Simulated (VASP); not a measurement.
BP, 2 atoms in the cell. The structure is trigonal, space group R3m (No. 160). The conventional cell has a = 3.368 Å, b = 3.368 Å, c = 7.796 Å, α = 90.00°, β = 90.00°, γ = 120.00°. Within 2.6 Å of B (site symmetry 3m) lie 4 P at 1.97 to 2.04 Å. Within 2.6 Å of P (site symmetry 3m) lie 4 B at 1.97 to 2.04 Å.  This cell differs from its parent crystal: epitaxial 111 strain +5.0%.

```yaml
Program: VASP 6.6.1
Task: single point
Functional: PBE
Potentials_or_basis: VASP PAW PBE potentials, release 64 (B, P)
Cutoff: 520 eV
k_mesh: 6 × 6 × 6
Occupations: gaussian, width 0.01 eV
Spin: no spin polarisation
Dipole_correction: no
Further_INCAR_settings: ALGO = Normal; EDIFF = 1e-07; NBANDS = 11
```

Potentials or basis: VASP PAW PBE potentials, release 64 (B, P).

The run is started by

```sh
$ cat potpaw_PBE.64/B/POTCAR potpaw_PBE.64/P/POTCAR > POTCAR
$ mpirun -np 1 vasp_std > vasp.out
```

Hardware: 1 thread of Intel(R) Xeon(R) 6975P-C (Granite Rapids), with other jobs on the host.

**Question.** How long does it take, and how much memory?

**Answer.** Wall time 3.5 s on 1 thread of Intel(R) Xeon(R) 6975P-C (Granite Rapids), on a shared host, peak memory 0.13 GiB. Counts: scf iterations 14, k points 32.
